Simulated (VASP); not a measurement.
Crystal: Hf2Pd2Se2Br2O3.

```
Hf Pd Se Br O
1.0
     5.76070    0.00000    0.00000
    -0.52247    5.84720    0.00000
    -1.48845   -0.88663    6.65037
Hf Pd Se Br O
2 2 2 2 3
Direct
  0.74540 0.39602 0.34989
  0.28763 0.45322 0.59401
  0.90854 0.13294 0.84849
  0.25249 0.90323 0.35874
  0.63469 0.40355 0.93716
  0.62597 0.78174 0.53023
  0.85273 0.99089 0.15355
  0.22526 0.82084 0.86223
  0.96040 0.28925 0.59026
  0.43233 0.24524 0.40864
  0.07457 0.58308 0.36682
```

Base run:

| Item | Value |
| --- | --- |
| Program | VASP 6.6.1 |
| Functional | PBE |
| Potentials or basis | VASP PAW PBE potentials, release 64 (Hf_pv, Pd, Se, Br, O) |
| Cutoff | 520 eV |
| k mesh | 5 × 5 × 4 |
| Occupations | fermi-dirac, width 0.05 eV |
| Spin | no spin polarisation |

Its results: band gap on the k mesh 0.20 eV (least direct gap 0.46 eV); pressure -0.6 GPa; largest force 0.187 eV/Å.

**Question.** The run is repeated on the same cell with these changes: functional from PBE to RPBE. What comes out?

**Answer.** Band gap on the k mesh 0.23 eV (least direct gap 0.49 eV); pressure 2.2 GPa; largest force 0.164 eV/Å.

RPBE binds less tightly than PBE, so the same cell stands under more pressure.

Caveats: spin-orbit coupling is left out, which moves the levels of the heavy elements; the PAW data sets were made with another functional, which shifts forces and pressure a little (at least some runs).

A k mesh can miss the band edges.

Wall times with 11 atoms in the input: PBE single point, 15 min on one MPI rank of Intel Xeon Platinum 8259CL (Skylake/Cascade Lake); RPBE single point, 18 min on one MPI rank of Intel Xeon 8481C. Launch command: `mpirun -np 1 vasp_std > vasp.out`. The times give a sense of scale, and aren't a controlled comparison. The hosts were shared with other jobs, which can slow a run.
